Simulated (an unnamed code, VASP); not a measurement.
# One calculation of Bi2Te2O3, two programs

```xyz
7
Lattice="3.6419 0.0000 0.0000 -1.8209 3.1540 0.0000 0.0000 0.0000 14.4547" Properties=species:S:1:pos:R:3 pbc="T T T"
Bi    0.0000    2.1026    1.5902
Bi    1.8209    1.0513   12.8645
Te    0.0000    0.0000    5.9159
Te    0.0000    0.0000    8.5389
O     1.8209    1.0513    2.5318
O     0.0000    2.1026   11.9229
O     0.0000    0.0000    0.0000
```

Alike in both runs: functional PBE; k mesh 12 × 12 × 2; occupations gaussian, width 0.1 eV; no spin polarisation.

The unnamed code relaxed the structure, and its values are those at the end. VASP's run is a single point on that final structure, the one shown.

|  | VASP | unnamed code |
| --- | --- | --- |
| version | VASP 6.6.1 | unnamed code |
| potentials or method | VASP PAW PBE potentials, release 64 (Bi_d, Te, O) | scalar-relativistic, plane waves, PAW |
| plane-wave cutoff (eV) | 520 | 420 |
| valence electrons in the cell | 60 | 80 |

|  | VASP | unnamed code | unnamed code less VASP |
| --- | --- | --- | --- |
| gap on the k mesh at the Fermi level (eV) | none | none | - |
| pressure (GPa) | 0.1 | 0.0 | -0.05 |
| rms of the force components (eV/Å) | 0.009 | 0.002 | -0.0064 |

A gap of «none» marks a metal or a gap that the smearing closes. With one functional, cell and mesh, what is left measures potentials, basis and numerics. VASP's potentials hold 60 valence electrons a cell and the unnamed code's 80, so a difference there can come from the potentials and not from the codes.

Spin-orbit coupling is off throughout.

Time and hardware:

- unnamed code: 46 s of wall time on 1 thread of an Intel Xeon 6975P-C (Granite Rapids), started by `dft run input.yaml --threads 1 --pin off --max-ram 2560MiB --backend cpu --events-out ev --progress --plain --runs-dir out`.

Each time is that of a single run on a shared host, so it is rough. The unnamed code's time covers its whole relaxation, of 5 steps. The unnamed code was a development build. These times show the scale of the cost.
